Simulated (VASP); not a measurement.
Here is a VASP 6.6.1 calculation.

INCAR

```
PREC     = Accurate       # precision mode
ENCUT    = 500            # plane-wave cutoff, eV
EDIFF    = 1E-6           # SCF threshold, eV
ISMEAR   = 0              # smearing method
SIGMA    = 0.01           # smearing width, eV
LREAL    = F              # projectors in reciprocal space
LASPH    = T              # aspherical terms in the spheres
NELM     = 120            # most SCF steps
ALGO     = Normal         # electronic algorithm
ISIF     = 2              # what is computed and relaxed
LWAVE    = F              # write WAVECAR
LCHARG   = F              # write CHGCAR
NBANDS   = 15             # bands
GGA_COMPAT= F
```

File KPOINTS:

```
Automatic mesh
0
Gamma
  4 4 4
```

File POSCAR:

```
KCl
1.0
    0.0000000000      3.1448483221      3.1448483221
    3.1448483221      0.0000000000      3.1448483221
    3.1448483221      3.1448483221      0.0000000000
K Cl
1 1
Direct
    0.0000000000      0.0000000000      0.0000000000
    0.5000000000      0.5000000000      0.5000000000
```

Potentials or basis: VASP PAW LDA potentials, release 64 (K_sv, Cl).

Run with:

```console
$ cat potpaw_LDA.64/K_sv/POTCAR potpaw_LDA.64/Cl/POTCAR > POTCAR
$ mpirun -np 1 vasp_std > vasp.out
```

(1) Estimate the band gap on the k mesh.

(2) Predict the pressure.

## Answers

(1) 4.75 eV.

(2) -1.9 GPa.

Caveat: the k points lie up to 0.43 Å⁻¹ apart.

The LDA single point behind this (2 atoms in its input) took 5.5 s (wall time) on one MPI rank of AMD EPYC 7R13 (Zen 3). The host was shared, so the time is rough.
